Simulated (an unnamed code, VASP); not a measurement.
Two plane-wave programs on ZnO

INCAR

```
PREC     = Accurate       # precision mode
ENCUT    = 600            # plane-wave cutoff, eV
EDIFF    = 1E-6           # SCF threshold, eV
ISMEAR   = 0              # smearing method
SIGMA    = 0.1            # smearing width, eV
LREAL    = F              # projectors in reciprocal space
LASPH    = T              # aspherical terms in the spheres
NELM     = 120            # most SCF steps
ALGO     = Normal         # electronic algorithm
ISIF     = 2              # what is computed and relaxed
LWAVE    = F              # write WAVECAR
LCHARG   = T              # write CHGCAR
GGA      = PE             # functional
LELF     = T              # ELF
LVHAR    = T            
NBANDS   = 26             # bands
GGA_COMPAT= F
```

The input KPOINTS:

```
Automatic mesh
0
Gamma
  6 6 4
```

File POSCAR:

```
ZnO
1.0
    3.2500000000      0.0000000000      0.0000000000
   -1.6250000000      2.8145825623      0.0000000000
    0.0000000000      0.0000000000      5.2050000000
Zn O
2 2
Direct
    0.3333333333      0.6666666667      0.0000000000
    0.6666666667      0.3333333333      0.5000000000
    0.3333333333      0.6666666667      0.5000000000
    0.6666666667      0.3333333333      1.0000000000
```

Input for the unnamed code:

```yaml
crystal:
  lattice:
    - [3.25, 0.0, 0.0]
    - [-1.625, 2.8145825623, 0.0]
    - [0.0, 0.0, 5.205]
  atoms:
    - { symbol: Zn, position: [0.3333333333, 0.6666666667, 0.0] }
    - { symbol: Zn, position: [0.6666666667, 0.3333333333, 0.5] }
    - { symbol: O, position: [0.3333333333, 0.6666666667, 0.5] }
    - { symbol: O, position: [0.6666666667, 0.3333333333, 1.0] }
basis:
  ecutwfc: 420
kpoints:
  mp_grid: { grid: [6, 6, 4] }
hamiltonian:
  xc: pbe
  pseudopotentials: { kind: paw, paw: { folder: soft_1 } }
scf:
  occupations: { method: gaussian, width: 0.1 }
output:
  forces: true
  stress: true
  eigenvalues: true
```

Alike in both runs: task single point; functional PBE; k mesh 6 × 6 × 4; occupations gaussian, width 0.1 eV; no spin polarisation.

|  | VASP | unnamed code |
| --- | --- | --- |
| version | VASP 6.6.1 | unnamed code |
| potentials or method | VASP PAW PBE potentials, release 64 (Zn, O) | scalar-relativistic, plane waves, PAW |
| plane-wave cutoff (eV) | 600 | 420 |
| valence electrons in the cell | 36 | 36 |

VASP gave:

| Property | Result |
| --- | --- |
| gap on the k mesh at the Fermi level (eV) | 0.91 |
| least direct gap on the mesh (eV) | 0.91 |
| pressure (GPa) | 12.2 |
| traceless stress, the component that is largest in VASP (GPa) | -12.63 |

Question: Which values does the unnamed code return?

Answer: gap on the k mesh at the Fermi level (eV): 0.90; least direct gap on the mesh (eV): 0.90; pressure (GPa): 11.2; traceless stress, the component that is largest in VASP (GPa): -11.58.

Cost of the runs:

|  | unnamed code | VASP |
| --- | --- | --- |
| wall time | 0.68 s | not given |
| run on | 4 threads | 1 core |
| processor | Intel Xeon Platinum 8259CL (Skylake/Cascade Lake) | Intel Xeon 8259CL |
| launch command | `dft run input.yaml --threads 4 --pin off --max-ram 10240MiB --backend cpu --events-out ev --progress --plain --runs-dir out` | `mpirun -np 1 vasp_std > vasp.out` |

Each time is that of a single run on a shared host, so it is rough. A run may also have computed things that aren't shown. The unnamed code was a development build.
